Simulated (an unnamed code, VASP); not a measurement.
# One calculation of Ge, two programs

The input POSCAR:

```
Ge
1.0
   -1.3379795626      1.3379795626      1.3379795626
    1.3379795626     -1.3379795626      1.3379795626
    1.3379795626      1.3379795626     -1.3379795626
Ge
1
Direct
    0.0000000000      0.0000000000      0.0000000000
```

Contents of INCAR.step1:

```
PREC = Accurate
ENCUT = 550
ISMEAR = 0
SIGMA = 0.1
LREAL = False
LASPH = True
NELM = 120
GGA = PE
ALGO = Normal
EDIFF = 1E-5
LWAVE = True
LCHARG = False
GGA_COMPAT = False
IBRION = 2
ISIF = 3
EDIFFG = -0.005
NELMIN = 4
NSW = 100
```

File INCAR.step2:

```
PREC = Accurate
ENCUT = 550
EDIFF = 1E-7
ISMEAR = 0
SIGMA = 0.1
LREAL = False
LASPH = True
NELM = 120
ALGO = Normal
ISIF = 3
LWAVE = False
LCHARG = False
METAGGA = R2SCAN
LMIXTAU = True
IBRION = 2
NSW = 80
EDIFFG = -0.05
ISTART = 1
GGA_COMPAT = False
NELMIN = 4
```

KPOINTS

```
regular mesh
0
Gamma
  10 10 10
```

Input for the unnamed code:

```yaml
crystal:
  lattice:
    - [-1.3379795626, 1.3379795626, 1.3379795626]
    - [1.3379795626, -1.3379795626, 1.3379795626]
    - [1.3379795626, 1.3379795626, -1.3379795626]
  atoms:
    - { symbol: Ge, position: [0.0, 0.0, 0.0] }
basis:
  ecutwfc: 500
kpoints:
  mp_grid: { grid: [10, 10, 10] }
hamiltonian:
  xc: r2scan
scf:
  occupations: { method: gaussian, width: 0.1 }
output:
  forces: true
  stress: true
  eigenvalues: true
relax:
  adjacent_minimum: "off"
  f_tol: 0.05
  max_steps: 60
  cell: { stress_tol: 0.5 }
```

Alike in both runs: task relaxation of cell and atoms; functional r2SCAN; k mesh 10 × 10 × 10; occupations gaussian, width 0.1 eV; no spin polarisation.

|  | VASP | unnamed code |
| --- | --- | --- |
| version | VASP 6.6.1 | unnamed code |
| potentials or method | VASP PAW PBE potentials, release 64 (Ge_d), cutoff 550 eV | scalar-relativistic, plane waves, PAW |
| valence electrons in the cell | 14 | 14 |

```csv
,VASP,unnamed code,unnamed code less VASP
"gap on the k mesh at the Fermi level, each at its own relaxed structure (eV)",none,none,-
relaxed volume (Å³/atom),18.38,18.45,+0.064
relaxed cell length with the largest relative difference (Å),2.880,2.883,+0.0034
```

VASP's potentials were made for PBE, not for r2SCAN. A gap of «none» marks a metal or a gap that the smearing closes.

Noted on VASP's run: the volume moved by over 15 %.

How long it took:

|  | unnamed code | VASP |
| --- | --- | --- |
| wall time | 13 s | not given |
| run on | 1 thread | 1 core |
| processor | Intel Xeon 6975P-C (Granite Rapids) | Intel Xeon Platinum 8488C (Sapphire Rapids) |
| launch command | `dft run input.yaml --threads 1 --pin off --max-ram 2560MiB --backend cpu --events-out ev --progress --plain --runs-dir out` | `mpirun -np 1 vasp_std > vasp.out` |

Each run was timed once on a shared host, so it is rough. The unnamed code's time covers its whole relaxation, of 11 steps. The unnamed code was a development build. These times show the scale of the cost.
